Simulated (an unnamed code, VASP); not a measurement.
# One calculation of Si3B2, two programs

```
CELL_PARAMETERS angstrom
5.27291 0.00000 0.00000
0.00000 5.27291 0.00000
0.00000 0.00000 4.12923
ATOMIC_POSITIONS crystal
Si 0.00000 0.00000 0.00000
Si 0.50000 0.50000 0.00000
Si 0.32502 0.82502 0.50000
Si 0.17498 0.32502 0.50000
Si 0.67498 0.17498 0.50000
Si 0.82502 0.67498 0.50000
B 0.38678 0.88678 0.00000
B 0.11322 0.38678 0.00000
B 0.61322 0.11322 0.00000
B 0.88678 0.61322 0.00000
```

Alike in both runs: functional PBE; k mesh 6 × 6 × 12; occupations gaussian, width 0.1 eV; no spin polarisation.

The unnamed code relaxed the structure, and its values are those at the end. VASP's run is a single point on that final structure, the one shown.

|  | VASP | unnamed code |
| --- | --- | --- |
| version | VASP 6.6.1 | unnamed code |
| potentials or method | VASP PAW PBE potentials, release 64 (Si, B) | scalar-relativistic, plane waves, PAW |
| plane-wave cutoff (eV) | 520 | 420 |
| valence electrons in the cell | 36 | 36 |

|  | VASP | unnamed code | unnamed code less VASP |
| --- | --- | --- | --- |
| gap on the k mesh at the Fermi level (eV) | none | none | - |
| pressure (GPa) | 0.0 | 0.0 | +0.04 |
| rms of the force components (eV/Å) | 0.003 | 0.001 | -0.0026 |

A gap of «none» marks a metal or a gap that the smearing closes. The functional is the same, so the differences come from potentials, cutoffs and numerics.

Time and hardware:

|  | unnamed code | VASP |
| --- | --- | --- |
| wall time | 192 s | not given |
| run on | 1 thread | 1 core |
| processor | Arm Neoverse V2 | Intel Xeon Platinum 8259CL (Skylake/Cascade Lake) |
| launch command | `dft run input.yaml --threads 1 --pin off --max-ram 2560MiB --backend cpu --events-out ev --progress --plain --runs-dir out` | `mpirun -np 1 vasp_std > vasp.out` |

Each run was timed once on a shared host, so it is rough. The unnamed code's time covers its whole relaxation, of 17 steps. The unnamed code was a development build.
